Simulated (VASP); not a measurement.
**Li2O: single point with LDA**

The system is Li2O.

```
Li O
1.0
     0.00000    2.24674    2.24674
     2.24674    0.00000    2.24674
     2.24674    2.24674    0.00000
Li O
2 1
Direct
  0.20313 0.25521 0.24479
  0.70313 0.75521 0.74479
  0.04066 0.99548 0.00452
```

This cell differs from its parent crystal: atoms displaced along several vibrational modes.

```json
{
  "Program": "VASP 6.6.1",
  "Task": "single point",
  "Functional": "LDA",
  "Potentials or basis": "VASP PAW LDA potentials, release 64 (Li_sv, O)",
  "Cutoff": "750 eV",
  "k mesh": "10 × 10 × 10",
  "Occupations": "gaussian, width 0.05 eV",
  "Spin": "no spin polarisation"
}
```

```yaml
Pressure: 5.1 GPa
Largest_force: 2.072 eV/Å
Band_gap_on_the_k_mesh: 4.76 eV (least direct gap 5.71 eV)
```

Forces on the atoms (eV/Å):
```
Li   0.528  0.783  0.679
Li  -0.528  0.783  0.679
O    0.000 -1.565 -1.358
```

Stress tensor (GPa, compression positive):
```
7.26 0.00 0.00
0.00 3.44 4.99
0.00 4.99 4.54
```

Levels at points of the mesh, in eV from the valence-band top:
| k point | band 4 | band 5 | band 6 | band 7 | band 8 | band 9 |
| --- | --- | --- | --- | --- | --- | --- |
| (0.00, 0.00, 0.00) | -0.24 | -0.20 | 0.00 | 5.71 | 12.02 | 12.46 |
| (0.50, 0.00, 0.00) | -2.99 | -0.65 | -0.52 | 9.39 | 10.32 | 12.18 |
| (0.00, 0.50, 0.00) | -3.02 | -0.65 | -0.52 | 9.52 | 9.91 | 12.25 |
| (0.50, 0.50, 0.00) | -1.78 | -1.59 | -1.56 | 5.01 | 12.81 | 14.31 |
| (0.00, 0.50, 0.50) | -1.64 | -1.60 | -1.35 | 4.76 | 12.55 | 14.05 |
| (0.50, 0.00, 0.50) | -1.85 | -1.65 | -1.63 | 5.14 | 13.19 | 14.24 |

Wall time 66 s on 1 thread of AMD EPYC 9R45 96-Core Processor (Zen 5), on a shared host, peak memory 0.2 GiB.

Caveat: the cell differs from its parent crystal (atoms displaced along several vibrational modes); the cell stands under pressure; forces of over 1 eV/Å act on the atoms, so gaps and moduli don't describe the material at rest. A k mesh can miss the band edges.
